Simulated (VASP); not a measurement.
# I (P6_3/mmc) in VASP: further runs

Runs on I. Level: r2SCAN. Tasks: single point, relaxation of cell and atoms.

Everything below comes from runs of VASP 6.6.1. Logs are shortened: lines on timing, memory, paths and dates and some standing lists are left out, and cuts for length are marked.

### 1 The cell of the first run

Symmetry: P6_3/mmc, No. 194, hexagonal system. The conventional cell has a = 3.388 Å, b = 3.388 Å, c = 8.181 Å, α = 90.00°, β = 90.00°, γ = 120.00°. I (site symmetry -6m2) has 12 I at 3.39 to 4.53 Å within 4.6 Å.

### 2 Single point, r2SCAN

Contents of POSCAR:

```
I
1.0
    3.3883720006      0.0000000000      0.0000000000
   -1.6941860003      2.9344162299      0.0000000000
    0.0000000000      0.0000000000      8.1808794661
I
2
Direct
    0.3333333333      0.6666666667      0.2500000000
    0.6666666667      0.3333333333      0.7500000000
```

Contents of INCAR.step1:

```
ALGO = Normal
EDIFF = 1E-4
ENCUT = 520
GGA = PE
ISMEAR = -1
LASPH = T
LCHARG = F
LREAL = F
LWAVE = T
NBANDS = 14
NELM = 100
PREC = Accurate
SIGMA = 0.05
```

Contents of INCAR.step2:

```
ALGO = Normal
EDIFF = 1E-6
ENCUT = 520
ISIF = 2
ISMEAR = -1
ISTART = 1
LASPH = T
LCHARG = T
LELF = T
LMIXTAU = T
LREAL = F
LVHAR = T
LWAVE = F
METAGGA = R2SCAN
NBANDS = 14
NELM = 100
PREC = Accurate
SIGMA = 0.05
```

Contents of KPOINTS:

```
k-points
0
Gamma
  7 7 4
```

Potentials or basis: VASP PAW PBE potentials, release 64 (I).

Launch:

```sh
$ cat potpaw_PBE.64/I/POTCAR > POTCAR
$ cp INCAR.step1 INCAR
$ mpirun -np 1 vasp_std > vasp.out
$ cp INCAR.step2 INCAR
$ mpirun -np 1 vasp_std > vasp.out
```

OUTCAR:

```text
EDIFF = 1E-6
   ENCUT = 520
   ISIF = 2
   ISMEAR = -1
   ISTART = 1
   LASPH = T
   LREAL = F
   METAGGA = R2SCAN
   NELM = 100
   PREC = Accurate

 ion  position               nearest neighbor table
   1  0.333  0.667  0.250-
   2  0.667  0.333  0.750-

  LATTYP: Found a hexagonal cell.
 ALAT       =     3.3883720006
 C/A-ratio  =     2.4143982611

  Lattice vectors:

 A1 = (   3.3883720006,   0.0000000000,   0.0000000000)
 A2 = (  -1.6941860003,   2.9344162299,   0.0000000000)
 A3 = (   0.0000000000,   0.0000000000,   8.1808794661)

Analysis of symmetry for initial positions (statically):
=====================================================================
 Subroutine PRICEL returns:
 Original cell was already a primitive cell.

 Routine SETGRP: Setting up the symmetry group for a
 hexagonal supercell.

 Subroutine GETGRP returns: Found 24 space group operations
 (whereof 12 operations were pure point group operations)
 out of a pool of 24 trial point group operations.

The static configuration has the point symmetry D_3d.
 The point group associated with its full space group is D_6h.

Analysis of symmetry for dynamics (positions and initial velocities):
=====================================================================
 Subroutine PRICEL returns:
 Original cell was already a primitive cell.

 Routine SETGRP: Setting up the symmetry group for a
 hexagonal supercell.

 Subroutine GETGRP returns: Found 24 space group operations
 (whereof 12 operations were pure point group operations)
 out of a pool of 24 trial point group operations.

The dynamic configuration has the point symmetry D_3d.
 The point group associated with its full space group is D_6h.

 Subroutine INISYM returns: Found 24 space group operations
 (whereof 12 operations are pure point group operations),
 and found     1 'primitive' translations

----------------------------------------------------------------------------------------

                                     Primitive cell

  volume of cell :      81.3416

  direct lattice vectors                    reciprocal lattice vectors
     3.388372001  0.000000000  0.000000000     0.295126981  0.170391642  0.000000000
    -1.694186000  2.934416230  0.000000000     0.000000000  0.340783284  0.000000000
     0.000000000  0.000000000  8.180879466     0.000000000  0.000000000  0.122236247

[... 88 lines left out ...]
   ISIF   =      2    stress and relaxation
   ISYM   =      2    0-nonsym 1-usesym 2-fastsym
   POTIM  = 0.5000    time-step for ionic-motion
   TEBEG  =    0.0;   TEEND  =   0.0 temperature during run
   PSTRESS=    0.0 pullay stress
   NELECT =      14.0000    total number of electrons
   NUPDOWN=      -1.0000    fix difference up-down
   EMIN   =  10.00;   EMAX   =-10.00  energy-range for DOS
   EFERMI =   0.00;   METHOD = LEGACY
   ISMEAR =    -1;   SIGMA  =   0.05  broadening in eV -4-tet -1-fermi 0-gaus
   EFERMI_NEDOS =   21; number of points for ismear=-14 and -15
   IALGO  =     38    algorithm
   IMIX   =      4    mixing-type and parameters
     AMIX     =   0.40;   BMIX     =  1.00
     AMIX_MAG =   1.60;   BMIX_MAG =  1.00
  volume/ion in A,a.u.               =      40.67       274.46
  Fermi-wavevector in a.u.,A,eV,Ry     =   0.910640  1.720860 11.282831  0.829265
  Thomas-Fermi vector in A             =   2.034826
   LORBIT       =      0    0 simple, 1 ext, 2 COOP (PROOUT), +10 PAW based schemes
   METAGGA = R2SCAN    functional components
   LHFCALC =     F    Hartree Fock is set to
   AEXX    =    0.0000 exact exchange contribution
   IVDW    =     0    specifies the selected vdW correction
   LEPSILON=     F    determine dielectric tensor
   LRPA    =     F    only Hartree local field effects (RPA)
 non-spin polarized calculation
  energy-cutoff  :      520.00
  volume of cell :       81.34
 maximum number of plane-waves:      2215
 NGX is ok and might be reduce to    28

 number of electron      14.0000000 magnetization

 Free energy of the ion-electron system (eV)
  ---------------------------------------------------
  ext. energy  EPLUGINS =         0.00000000
  ---------------------------------------------------
  free energy    TOTEN  =       -48.39287857 eV

  energy without entropy =      -48.36337819  energy(sigma->0) =      -48.37812838

 E-fermi :   2.9637     XC(G=0):  -8.6482

 val. band max:        2.9472728313   @ k =   0.4286  -0.0000   0.2500
 cond. band min:       2.9732103839   @ k =   0.4286  -0.0000   0.0000
 fundamental gap:      0.0259375526
 Fermi energy:         2.9636641794

 k-point     1 :       0.0000    0.0000    0.0000
  band No.  band energies     occupation
      1     -11.1682      2.00000
      2     -10.9668      2.00000
      3      -0.9426      2.00000
      4       0.9268      2.00000
      5       4.6020      0.00000
      6       4.6020      0.00000
      7       4.6760      0.00000
      8       4.6760      0.00000
      9       7.9590      0.00000
     10      12.2966      0.00000
     11      12.6796      0.00000
     12      13.9563      0.00000
     13      13.9563      0.00000
     14      14.1044      0.00000
[... 377 lines left out ...]
      1      -8.9561      2.00000
      2      -8.9561      2.00000
      3      -1.1768      2.00000
      4      -1.1768      2.00000
      5       0.0910      2.00000
      6       0.0910      2.00000
      7       1.9528      2.00000
      8       1.9528      2.00000
      9       9.6957      0.00000
     10       9.6957      0.00000
     11      11.1124      0.00000
     12      11.1124      0.00000
     13      14.8310      0.00000
     14      14.8310      0.00000

------------------------ aborting loop because EDIFF is reached ----------------------------------------

  FORCE on cell =-STRESS in cart. coord.  units (eV):
  Direction    XX          YY          ZZ          XY          YZ          ZX
  --------------------------------------------------------------------------------------
  -------------------------------------------------------------------------------------
  Total       -0.0304275     -0.0304275     -0.0015304      0.0000000      0.0000000      0.0000000
  in kB       -0.5993282     -0.5993282     -0.0301450      0.0000000      0.0000000      0.0000000
  external PRESSURE =      -0.4096005 kB  Pullay stress =       0.0000000 kB

 VOLUME and BASIS-vectors are now :
 -----------------------------------------------------------------------------
  energy-cutoff  :      520.00
  volume of cell :       81.34
      direct lattice vectors                 reciprocal lattice vectors
     3.388372001  0.000000000  0.000000000     0.295126981  0.170391642  0.000000000
    -1.694186000  2.934416230  0.000000000     0.000000000  0.340783284  0.000000000
     0.000000000  0.000000000  8.180879466     0.000000000  0.000000000  0.122236247

 POSITION                                       TOTAL-FORCE (eV/Angst)
 -----------------------------------------------------------------------------------
     -0.00000      1.95628      2.04522        -0.000000     -0.000000      0.000000
      1.69419      0.97814      6.13566         0.000000      0.000000      0.000000
 -----------------------------------------------------------------------------------
    total drift:                                0.000000     -0.000000      0.000000

  FREE ENERGIE OF THE ION-ELECTRON SYSTEM (eV)
  ---------------------------------------------------
  free  energy   TOTEN  =       -48.3928785696 eV

  energy  without entropy=      -48.3633781878  energy(sigma->0) =      -48.37812838
```

OUTCAR.step1:

```text
EDIFF = 1E-4
   ENCUT = 520
   GGA = PE
   ISMEAR = -1
   LASPH = T
   LREAL = F
[... 627 lines left out ...]
 -----------------------------------------------------------------------------------
     -0.00000      1.95628      2.04522        -0.000000     -0.000000      0.000000
      1.69419      0.97814      6.13566         0.000000      0.000000      0.000000
 -----------------------------------------------------------------------------------
    total drift:                                0.000000     -0.000000      0.000000

  FREE ENERGIE OF THE ION-ELECTRON SYSTEM (eV)
  ---------------------------------------------------
  free  energy   TOTEN  =        -2.4212786442 eV

  energy  without entropy=       -2.3899412492  energy(sigma->0) =       -2.40560995
```

Run time: 2 min. Hardware: 1 thread of Intel Xeon Platinum 8259CL at 2.50GHz (Skylake/Cascade Lake), shared host; peak memory 0.22 GiB.

What came out:

| Item | Value |
| --- | --- |
| Free energy | -48.3929 eV |
| Pressure | 0.0 GPa |
| Band gap on the k mesh | zero (bands 7 and 8 overlap by 2.79 eV) |

Levels at points of the mesh, in eV from the Fermi level:
```
           k point  band 2  band 3  band 4  band 5  band 6  band 7  band 8  band 9  band 10  band 11
(0.00, 0.00, 0.00)  -13.93   -3.91   -2.04    1.64    1.64    1.71    1.71    5.00     9.33     9.72
(0.00, 0.00, 0.50)  -14.03   -3.10   -3.10    1.68    1.68    1.68    1.68    7.44     7.44     9.56
```

Caveat: the PAW data sets were made with another functional, which shifts forces and pressure a little; spin-orbit coupling is left out, which moves the levels of the heavy elements.

### 3 Relaxation of cell and atoms, r2SCAN

This run uses another cell than the first one, of 32.72 Å³/atom.

Contents of POSCAR:

```
I
1.0
    3.5900000000      0.0000000000      0.0000000000
   -1.7950000000      3.1090311996      0.0000000000
    0.0000000000      0.0000000000      5.8624700000
I
2
Direct
    0.3333333333      0.6666666667      0.2500000000
    0.6666666667      0.3333333333      0.7500000000
```

Contents of INCAR.step1:

```
SYSTEM = I
PREC     = Accurate       ! precision mode
ENCUT    = 600            ! plane-wave cutoff, eV
ISMEAR   = -1             ! smearing method
SIGMA    = 0.05           ! smearing width, eV
LREAL    = .False.        ! projectors in reciprocal space
LASPH    = .True.         ! aspherical terms in the spheres
NELM     = 80             ! most SCF steps
GGA      = PE             ! functional
ALGO     = Normal         ! electronic algorithm
EDIFF    = 1E-4           ! SCF threshold, eV
LWAVE    = .True.         ! write WAVECAR
LCHARG   = .False.        ! write CHGCAR
```

Contents of INCAR.step2:

```
SYSTEM = I
PREC     = Accurate       ! precision mode
ENCUT    = 600            ! plane-wave cutoff, eV
EDIFF    = 1E-7           ! SCF threshold, eV
ISMEAR   = -1             ! smearing method
SIGMA    = 0.05           ! smearing width, eV
LREAL    = .False.        ! projectors in reciprocal space
LASPH    = .True.         ! aspherical terms in the spheres
NELM     = 80             ! most SCF steps
ALGO     = Normal         ! electronic algorithm
ISIF     = 3              ! what is computed and relaxed
LWAVE    = .False.        ! write WAVECAR
LCHARG   = .False.        ! write CHGCAR
METAGGA  = R2SCAN         ! meta-GGA
LMIXTAU  = .True.       
IBRION   = 2              ! ionic algorithm
NSW      = 80             ! ionic steps
EDIFFG   = -0.01          ! ionic threshold
ISTART   = 1
```

Contents of KPOINTS:

```
regular mesh
0
Gamma
  7 7 4
  0 0 0
```

Potentials or basis: VASP PAW PBE potentials, release 64 (I).

Launch:

```sh
$ cat potpaw_PBE.64/I/POTCAR > POTCAR
$ cp INCAR.step1 INCAR
$ mpirun -np 1 vasp_std > vasp.out
$ cp INCAR.step2 INCAR
$ mpirun -np 1 vasp_std > vasp.out
```

OUTCAR:

```text
SYSTEM = I
   PREC = Accurate
   ENCUT = 600
   EDIFF = 1E-7
   ISMEAR = -1
   LREAL = .False.
   LASPH = .True.
   NELM = 80
   ISIF = 3
   METAGGA = R2SCAN
   IBRION = 2
   NSW = 80
   EDIFFG = -0.01
   ISTART = 1

 ion  position               nearest neighbor table
   1  0.333  0.667  0.250-
   2  0.667  0.333  0.750-

  LATTYP: Found a hexagonal cell.
 ALAT       =     3.5900000000
 C/A-ratio  =     1.6330000000

  Lattice vectors:

 A1 = (   3.5900000000,   0.0000000000,   0.0000000000)
 A2 = (  -1.7950000000,   3.1090311996,   0.0000000000)
 A3 = (   0.0000000000,   0.0000000000,   5.8624700000)

Analysis of symmetry for initial positions (statically):
=====================================================================
 Subroutine PRICEL returns:
 Original cell was already a primitive cell.

 Routine SETGRP: Setting up the symmetry group for a
 hexagonal supercell.

 Subroutine GETGRP returns: Found 24 space group operations
 (whereof 12 operations were pure point group operations)
 out of a pool of 24 trial point group operations.

The static configuration has the point symmetry D_3d.
 The point group associated with its full space group is D_6h.

Analysis of symmetry for dynamics (positions and initial velocities):
=====================================================================
 Subroutine PRICEL returns:
 Original cell was already a primitive cell.

 Routine SETGRP: Setting up the symmetry group for a
 hexagonal supercell.

 Subroutine GETGRP returns: Found 24 space group operations
 (whereof 12 operations were pure point group operations)
 out of a pool of 24 trial point group operations.

The dynamic configuration has the point symmetry D_3d.
 The point group associated with its full space group is D_6h.

 Subroutine INISYM returns: Found 24 space group operations
 (whereof 12 operations are pure point group operations),
 and found     1 'primitive' translations

[... 142 lines left out ...]
  energy without entropy =      -47.94410121  energy(sigma->0) =      -47.95496266

------------------------ aborting loop because EDIFF is reached ----------------------------------------

  FORCE on cell =-STRESS in cart. coord.  units (eV):
  Direction    XX          YY          ZZ          XY          YZ          ZX
  --------------------------------------------------------------------------------------
  -------------------------------------------------------------------------------------
  Total        1.0870808      1.0870808      1.2008841      0.0000000      0.0000000      0.0000000
  in kB       26.6178063     26.6178063     29.4043446      0.0000000      0.0000000      0.0000000
  external PRESSURE =      27.5466524 kB  Pullay stress =       0.0000000 kB
[... 89 lines left out ...]
  FREE ENERGIE OF THE ION-ELECTRON SYSTEM (eV)
  ---------------------------------------------------
  free  energy   TOTEN  =       -48.0139297120 eV

  energy  without entropy=      -47.9864233492  energy(sigma->0) =      -48.00017653

 E-fermi :   4.5428     XC(G=0):  -9.3709

 val. band max:        4.4721666116   @ k =   0.1429  -0.0000   0.2500
 cond. band min:       4.5604507684   @ k =   0.4286  -0.0000   0.2500
 fundamental gap:      0.0882841568
 Fermi energy:         4.5428198179

 k-point     1 :       0.0000    0.0000    0.0000
  band No.  band energies     occupation
      1     -10.1821      2.00000
      2      -9.7488      2.00000
      3      -0.2112      2.00000
      4       2.7808      2.00000
      5       6.3336      0.00000
      6       6.3336      0.00000
      7       6.4995      0.00000
      8       6.4995      0.00000
      9       9.8541      0.00000
     10      13.9123      0.00000
     11      14.6475      0.00000
[... 309 lines left out ...]
 k-point    24 :       0.2857    0.2857    0.5000
  band No.  band energies     occupation
      1      -7.5281      2.00000
      2      -7.5281      2.00000
      3      -0.0821      2.00000
      4      -0.0821      2.00000
      5       1.2727      2.00000
      6       1.2727      2.00000
      7       3.4263      2.00000
      8       3.4263      2.00000
      9      11.0421      0.00000
     10      11.0421      0.00000
     11      12.4984      0.00000

[... ionic steps 4 to 32 ...]

--------------------------------------- Ionic step       33  -------------------------------------------

 number of electron      13.9999998 magnetization

------------------------ aborting loop because EDIFF is reached ----------------------------------------
[... 67 lines left out ...]
--------------------------------------- Ionic step       35  -------------------------------------------

 number of electron      14.0000001 magnetization

 Free energy of the ion-electron system (eV)
  ---------------------------------------------------
  ext. energy  EPLUGINS =         0.00000000
  ---------------------------------------------------
  free energy    TOTEN  =       -48.39193627 eV

  energy without entropy =      -48.36247036  energy(sigma->0) =      -48.37720331

 E-fermi :   2.9786     XC(G=0):  -8.6545

 val. band max:        2.9621016028   @ k =   0.4286  -0.0000   0.2500
 cond. band min:       2.9881865419   @ k =   0.4286  -0.0000   0.0000
 fundamental gap:      0.0260849391
 Fermi energy:         2.9785719732

 k-point     1 :       0.0000    0.0000    0.0000
  band No.  band energies     occupation
      1     -11.1606      2.00000
      2     -10.9581      2.00000
      3      -0.9366      2.00000
      4       0.9393      2.00000
      5       4.6196      0.00000
      6       4.6196      0.00000
      7       4.6940      0.00000
      8       4.6940      0.00000
      9       7.9722      0.00000
     10      12.3141      0.00000
     11      12.6992      0.00000
[... 349 lines left out ...]
  FREE ENERGIE OF THE ION-ELECTRON SYSTEM (eV)
  ---------------------------------------------------
  free  energy   TOTEN  =       -48.3919362687 eV

  energy  without entropy=      -48.3624703582  energy(sigma->0) =      -48.37720331

 reached required accuracy - stopping structural energy minimisation
```

OSZICAR.step1:

```text
N       E                     dE             d eps       ncg     rms          rms(c)
DAV:   1     0.795197066305E+02    0.79520E+02   -0.62811E+03   528   0.120E+03
DAV:   2     0.243263381670E+01   -0.77087E+02   -0.73311E+02   798   0.158E+02
DAV:   3    -0.192208451845E+01   -0.43547E+01   -0.42567E+01   642   0.456E+01
DAV:   4    -0.198979922326E+01   -0.67715E-01   -0.67697E-01   634   0.702E+00
DAV:   5    -0.199110019955E+01   -0.13010E-02   -0.13009E-02   630   0.971E-01    0.601E+00
DAV:   6    -0.199095717410E+01    0.14303E-03   -0.32336E-03   609   0.389E-01    0.370E+00
DAV:   7    -0.199183903729E+01   -0.88186E-03   -0.50475E-03   579   0.492E-01    0.142E-01
DAV:   8    -0.199180558091E+01    0.33456E-04   -0.17964E-04   426   0.922E-02
   1 F= -.19918056E+01 E0= -.19804174E+01  d E =-.227764E-01
```

Wall time 38 min (1 thread of Intel Xeon Platinum 8259CL at 2.50GHz (Skylake/Cascade Lake), shared host); peak memory 0.23 GiB.

What came out:

```yaml
Free_energy: -48.3919 eV
Relaxed_volume: 40.62 Å³/atom
Relaxed_cell: a = 3.387 Å, b = 3.387 Å, c = 8.176 Å, α = 90.00°, β = 90.00°, γ = 120.00°
Space_group_after_relaxing_to_0.1_Å: P6_3/mmc (No. 194)
Energy_gained_by_relaxing: 213.1 meV/atom
Ionic_steps: 35
Pressure_after_relaxing: 0.0 GPa
Band_gap_on_the_k_mesh: zero (bands 7 and 8 overlap by 2.80 eV)
```

Step by step:
```tsv
step	energy change (eV)	largest force (eV/Å)	pressure (GPa)	volume (Å³)
1	0.0000	0.0000	2.75	65.43
2	-0.0476	0.0000	0.22	70.91
3	-0.0481	0.0000	-0.02	71.60
4	-0.0481	0.0000	0.01	71.48
5	-0.0488	0.0000	0.01	71.49
6	-0.0525	0.0000	0.00	71.52
7	-0.0656	0.0000	-0.01	71.55
8	-0.1076	0.0000	0.05	71.52
9	-0.2541	0.0000	0.59	71.11
10	-0.2446	0.0000	5.64	68.96
11	-0.3569	0.0000	2.35	70.22
12	-0.3559	0.0000	2.58	70.12
13	-0.3559	0.0000	2.58	70.12
14	-0.3560	0.0000	2.60	70.13
15	-0.3562	0.0000	2.64	70.16
16	-0.3563	0.0000	2.71	70.20
17	-0.3566	0.0000	2.71	70.22
18	-0.3573	0.0000	2.69	70.27
19	-0.3588	0.0000	2.65	70.36
20	-0.3618	0.0000	2.58	70.56
21	-0.3674	0.0000	2.45	70.95
22	-0.3778	0.0000	2.18	71.74
23	-0.3949	0.0000	1.65	73.33
24	-0.4169	0.0000	0.77	76.57
25	-0.4232	0.0000	-0.49	83.26
26	-0.4257	0.0000	-0.15	81.10
27	-0.4257	0.0000	-0.12	80.81
28	-0.4255	0.0000	0.04	80.05
29	-0.4257	0.0000	-0.04	80.59
30	-0.4258	0.0000	-0.04	80.61
31	-0.4260	0.0000	0.03	80.69
32	-0.4259	0.0000	0.15	80.83
33	-0.4260	0.0000	0.06	80.73
34	-0.4261	0.0000	0.04	80.86
35	-0.4261	0.0000	-0.01	81.23
```

Final structure:
```
I
1.0
     3.38724    0.00000    0.00000
    -1.69362    2.93344    0.00000
     0.00000    0.00000    8.17560
I
2
Direct
  0.33333 0.66667 0.25000
  0.66667 0.33333 0.75000
```

Caveat: the volume moved by over 15 % at a fixed basis, so the end points are rough; the PAW data sets were made with another functional, which shifts forces and pressure a little; spin-orbit coupling is left out, which moves the levels of the heavy elements.

(Continued in part 2 of 2.)

The gap in the log of VASP goes by the Fermi energy; the results here count the filled bands.